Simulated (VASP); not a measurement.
V2O5: single point with PBE

Crystal: V2O5.

```xyz
7
Lattice="-3.1269 3.3098 2.3968 3.1269 -3.3098 2.3968 3.1269 3.3098 -2.3968" Properties=species:S:1:pos:R:3 pbc="T T T"
V     0.0000    0.0000    2.7164
V     0.0000    3.3098    1.9730
O     1.7196    3.3098    1.3475
O     0.0000    1.3805    1.7244
O     3.1269    1.9293   -0.6724
O     3.1269    0.0000    1.1646
O    -1.7196    3.3098    1.3475
```

| Item | Value |
| --- | --- |
| Program | VASP 6.6.1 |
| Task | single point |
| Functional | PBE |
| Potentials or basis | VASP PAW PBE potentials, release 64 (V_sv, O_h) |
| Cutoff | 1340 eV |
| k mesh | 4 × 4 × 4 |
| Occupations | gaussian, width 0.1 eV |
| Spin | no spin polarisation |
| Dipole correction | no |
| Further INCAR settings | ALGO = Normal; EDIFF = 1e-06; NBANDS = 37 |

```yaml
Pressure: 0.4 GPa
Largest_force: 0.210 eV/Å
Band_gap_on_the_k_mesh: 1.26 eV
```

Forces in eV/Å, atoms in the order of the input:
```
V    0.000  0.000  0.048
V    0.000  0.000 -0.152
O    0.036  0.000  0.007
O    0.000  0.015 -0.060
O    0.000 -0.015 -0.060
O    0.000  0.000  0.210
O   -0.036  0.000  0.007
```

Stress tensor (GPa, compression positive):
```
0.36 0.00 0.00
0.00 0.32 0.00
0.00 0.00 0.48
```

Levels at points of the mesh, in eV from the valence-band top:
```tsv
k point	band 25	band 26	band 27	band 28	band 29	band 30	band 31	band 32
(0.00, 0.00, 0.00)	-1.59	-1.00	-0.62	0.00	1.26	2.75	3.01	3.56
(0.50, 0.00, 0.00)	-1.60	-1.04	-0.71	-0.53	1.93	2.93	3.27	3.40
(0.00, 0.50, 0.00)	-1.37	-0.69	-0.66	-0.40	2.01	2.55	3.01	3.50
(0.50, 0.50, 0.00)	-1.51	-1.13	-0.70	-0.63	1.98	2.71	2.87	3.31
(0.50, 0.50, 0.50)	-1.48	-1.03	-0.65	-0.58	2.42	2.47	2.83	3.55
```

Run time: 8.1 min on 1 thread of Intel(R) Xeon(R) Platinum 8375C CPU @ 2.90GHz (Ice Lake), with other jobs on the host, peak memory 0.69 GiB.

A k mesh can miss the band edges.
